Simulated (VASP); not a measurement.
Write the native input for VASP 6.6.1 that does the following.

```yaml
Task: single point
Functional: PBE
Potentials_or_basis: VASP PAW PBE potentials, release 64 (Pd, Cl)
Cutoff: 500 eV
k_mesh: 4 × 4 × 1
Occupations: gaussian, width 0.15 eV
Spin: no spin polarisation
Dipole_correction: no
Further_INCAR_settings: ALGO = Normal; EDIFF = 1e-06; NBANDS = 27
```

The structure of PdCl4 lies in POSCAR:

```
PdCl4
1.0
    3.7045646270     -0.0000000031      0.0000000000
   -1.8522823108      3.2082470785      0.0000000000
    0.0000000000      0.0000000000      8.8675111387
Pd Cl
1 4
Direct
    0.0000000000      0.0000000000      0.0000000000
    0.3333333333      0.6666666667      0.8524863515
    0.3333333333      0.6666666667      0.3818807986
    0.6666666667      0.3333333333      0.1475136485
    0.6666666667      0.3333333333      0.6181192014
```

The cell was generated, and may not be a known phase.

One way to write it, as run:

INCAR

```
PREC = Accurate
ENCUT = 500
EDIFF = 1E-6
ISMEAR = 0
SIGMA = 0.15
LREAL = F
LASPH = T
NELM = 120
ALGO = Normal
ISIF = 2
LWAVE = F
LCHARG = F
GGA = PE
NBANDS = 27
GGA_COMPAT = F
```

KPOINTS

```
Automatic mesh
0
Gamma
  4 4 1
```

Potentials or basis: VASP PAW PBE potentials, release 64 (Pd, Cl).

Launch:

```sh
$ cat potpaw_PBE.64/Pd/POTCAR potpaw_PBE.64/Cl/POTCAR > POTCAR
$ mpirun -np 1 vasp_std > vasp.out
```

Results of the run:

```json
{"Pressure": "-0.2 GPa", "Largest force": "0.031 eV/Å", "Band gap on the k mesh": "0.04 eV (least direct gap 0.06 eV)"}
```

Caveat: the k points lie up to 0.71 Å⁻¹ apart; the smearing spreads over this small gap.

It used 35 s of CPU time on 1 thread of Intel(R) Xeon(R) Processor (Emerald Rapids), on a shared host.
